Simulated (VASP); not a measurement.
Write the native input for VASP 6.6.1 that does the following.

| Quantity | Value |
| --- | --- |
| Task | single point |
| Functional | PBEsol |
| Potentials or basis | VASP PAW PBE potentials, release 64 (Ti_sv, C) |
| Cutoff | 600 eV |
| k mesh | 14 × 14 × 14 |
| Occupations | gaussian, width 0.15 eV |
| Spin | no spin polarisation |
| Dipole correction | no |
| Further INCAR settings | ALGO = Normal; EDIFF = 1e-06; NBANDS = 15 |

The structure of TiC lies in POSCAR:

```
TiC
1.0
    0.0000000000      2.1593000000      2.2024860000
    2.1593000000      0.0000000000      2.2024860000
    2.1593000000      2.1593000000      0.0000000000
Ti C
1 1
Direct
    0.0000000000      0.0000000000      0.0000000000
    0.5000000000      0.5000000000      0.5000000000
```

One way to write it, as run:

INCAR

```
SYSTEM = TiC
ALGO = Normal
EDIFF = 1E-6
ENCUT = 600
GGA = PS
GGA_COMPAT = .False.
ISIF = 2
ISMEAR = 0
LASPH = .True.
LCHARG = .False.
LREAL = .False.
LWAVE = .False.
NBANDS = 15
NELM = 120
PREC = Accurate
SIGMA = 0.15
```

KPOINTS

```
k-points
0
Gamma
  14 14 14
  0 0 0
```

Potentials or basis: VASP PAW PBE potentials, release 64 (Ti_sv, C).

Launch:

```bash
$ cat potpaw_PBE.64/Ti_sv/POTCAR potpaw_PBE.64/C/POTCAR > POTCAR
$ mpirun -np 1 vasp_std > vasp.out
```

Results of the run:

```json
{"Pressure": "-9.0 GPa", "Band gap on the k mesh": "zero (bands 8 and 9 overlap by 1.17 eV)"}
```

Caveat: the stress differs along the axes, from -14 to -7 GPa; the PAW data sets were made with another functional, which shifts forces and pressure a little.

It took 110 s on 1 thread of Intel Xeon 8481C, on a shared host, peak memory 0.23 GiB.
